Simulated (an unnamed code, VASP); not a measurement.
**One calculation of Cr, two programs**

```
CELL_PARAMETERS angstrom
2.95936 0.00000 0.00000
0.00000 2.95936 0.00000
0.00000 0.00000 2.95936
ATOMIC_POSITIONS crystal
Cr 0.00000 0.00000 0.00000
Cr 0.50000 0.50000 0.50000
```

Alike in both runs: functional r2SCAN; k mesh 16 × 16 × 16; occupations gaussian, width 0.05 eV; collinear spin.

The unnamed code relaxed the structure, and its values are those at the end. VASP's run is a single point on that final structure, the one shown.

```csv
,VASP,unnamed code
version,VASP 6.6.1,unnamed code
potentials or method,"VASP PAW PBE potentials, release 64 (Cr_pv)","scalar-relativistic, plane waves, PAW"
plane-wave cutoff (eV),520,500
valence electrons in the cell,24,28
```

|  | VASP | unnamed code | unnamed code less VASP |
| --- | --- | --- | --- |
| gap on the k mesh at the Fermi level (eV) | none | none | - |
| pressure (GPa) | 0.5 | 0.0 | -0.46 |
| net moment per atom (μB) | 0.00 | 0.00 | 0.000 |
| size of the moment on the site where the two differ most (μB) | 2.68 | 2.50 | -0.177 |

VASP's potentials were made for PBE, not for r2SCAN. Site moments also hang on the region over which each program counts them. A gap of «none» marks a metal or a gap that the smearing closes. VASP's potentials hold 24 valence electrons a cell and the unnamed code's 28, so a difference there can come from the potentials and not from the codes.

Cost of the runs:

|  | unnamed code | VASP |
| --- | --- | --- |
| wall time | 278 s | not given |
| run on | 1 thread | 1 core |
| processor | Arm Neoverse N1 | Intel Xeon 6975P-C (Granite Rapids) |
| launch command | `dft run input.yaml --threads 1 --pin off --max-ram 2560MiB --backend cpu --events-out ev --progress --plain --runs-dir out` | `mpirun -np 1 vasp_std > vasp.out` |

Each run was timed once on a shared host, so it is rough. The unnamed code's time covers its whole relaxation, of 6 steps. The unnamed code was a development build.
